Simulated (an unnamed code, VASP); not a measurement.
**One calculation of Sn, two programs**

Contents of INCAR:

```
SYSTEM = Sn
PREC = Accurate ; ENCUT = 520
EDIFF = 1E-7 ; ISMEAR = 0
SIGMA = 0.1 ; LREAL = .False.
LASPH = .True. ; NELM = 80
ALGO = Normal ; ISIF = 2
LWAVE = .False. ; LCHARG = .True.
GGA = PS ; LELF = .True.
LVHAR = .True. ; NBANDS = 21
```

The input KPOINTS:

```
regular mesh
0
Gamma
  6 6 6
  0 0 0
```

The input POSCAR:

```
Sn
1.0
    0.0000000000      3.1311609358      3.1311609358
    3.1311609358      0.0000000000      3.1311609358
    3.1311609358      3.1311609358      0.0000000000
Sn
2
Direct
    0.5000000000      0.5000000000      0.5000000000
    0.7500000000      0.7500000000      0.7500000000
```

Input for the unnamed code:

```yaml
crystal:
  lattice:
    - [0.0, 3.1311609358, 3.1311609358]
    - [3.1311609358, 0.0, 3.1311609358]
    - [3.1311609358, 3.1311609358, 0.0]
  atoms:
    - { symbol: Sn, position: [0.5, 0.5, 0.5] }
    - { symbol: Sn, position: [0.75, 0.75, 0.75] }
basis:
  ecutwfc: 420
kpoints:
  mp_grid: { grid: [6, 6, 6] }
hamiltonian:
  xc: pbesol
scf:
  occupations: { method: gaussian, width: 0.1 }
output:
  forces: true
  stress: true
  eigenvalues: true
```

Alike in both runs: task single point; functional PBEsol; k mesh 6 × 6 × 6; occupations gaussian, width 0.1 eV; no spin polarisation.

|  | VASP | unnamed code |
| --- | --- | --- |
| version | VASP 6.6.1 | unnamed code |
| potentials or method | VASP PAW PBE potentials, release 64 (Sn_d) | scalar-relativistic, plane waves, PAW |
| plane-wave cutoff (eV) | 520 | 420 |
| valence electrons in the cell | 28 | 28 |

|  | VASP | unnamed code | unnamed code less VASP |
| --- | --- | --- | --- |
| gap on the k mesh at the Fermi level (eV) | none | none | - |
| pressure (GPa) | 7.4 | 7.5 | +0.08 |

VASP's potentials were made for PBE, not for PBEsol. A gap of «none» marks a metal or a gap that the smearing closes.

Cost of the runs:

|  | unnamed code | VASP |
| --- | --- | --- |
| wall time | 0.44 s | not given |
| run on | 1 thread | 1 core |
| processor | AMD EPYC 9R45 (Zen 5) | Intel Xeon 6975P-C (Granite Rapids) |
| launch command | `dft run input.yaml --threads 1 --pin off --max-ram 2560MiB --backend cpu --events-out ev --progress --plain --runs-dir out` | `mpirun -np 1 vasp_std > vasp.out` |

Each run was timed once on a shared host, so it is rough. A run may also have computed things that aren't shown. The unnamed code was a development build. These times show the scale of the cost.
